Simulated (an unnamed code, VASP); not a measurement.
# Na3CuBi: VASP beside the unnamed code

```xyz
5
Lattice="4.6444 0.0000 0.0000 0.0000 4.6444 0.0000 0.0000 0.0000 4.6444" Properties=species:S:1:pos:R:3 pbc="T T T"
Na    0.0000    2.3222    2.3222
Na    2.3222    0.0000    2.3222
Na    2.3222    2.3222    0.0000
Cu    0.0000    0.0000    0.0000
Bi    2.3222    2.3222    2.3222
```

Alike in both runs: task relaxation of cell and atoms; functional PBE; k mesh 4 × 4 × 4; occupations gaussian, width 0.1 eV; no spin polarisation.

|  | VASP | unnamed code |
| --- | --- | --- |
| version | VASP 6.6.1 | unnamed code |
| potentials or method | VASP PAW PBE potentials, release 64 (Na_pv, Cu, Bi_d), cutoff 600 eV | scalar-relativistic, plane waves, PAW |
| valence electrons in the cell | 47 | 61 |

The unnamed code gave:

| Item | Value |
| --- | --- |
| gap on the k mesh at the Fermi level, each at its own relaxed structure (eV) | none |
| relaxed volume (Å³/atom) | 41.60 |
| relaxed length of the cell vector where the two differ most in proportion (Å) | 5.925 |

**Question.** What did VASP give for the same quantities?

**Answer.** gap on the k mesh at the Fermi level, each at its own relaxed structure (eV): none; relaxed volume (Å³/atom): 41.55; relaxed length of the cell vector where the two differ most in proportion (Å): 5.922.

A gap of «none» marks a metal or a gap that the smearing closes. VASP's potentials hold 47 valence electrons a cell and the unnamed code's 61, so a difference there can come from the potentials and not from the codes.

Neither program's run includes spin-orbit coupling. Noted on VASP's run: the volume moved by over 15 %.

Run times:

|  | VASP | unnamed code |
| --- | --- | --- |
| wall time | not given | 52 s |
| run on | 1 core | 1 thread |
| processor | virtual AMD Turin | Arm Neoverse V1 |
| launch command | `mpirun -np 1 vasp_std > vasp.out` | `dft run input.yaml --threads 1 --pin off --max-ram 2560MiB --backend cpu --events-out ev --progress --plain --runs-dir out` |

Each run was timed once on a shared host, so it is rough. The unnamed code's time covers its whole relaxation, of 11 steps. The unnamed code was a development build.
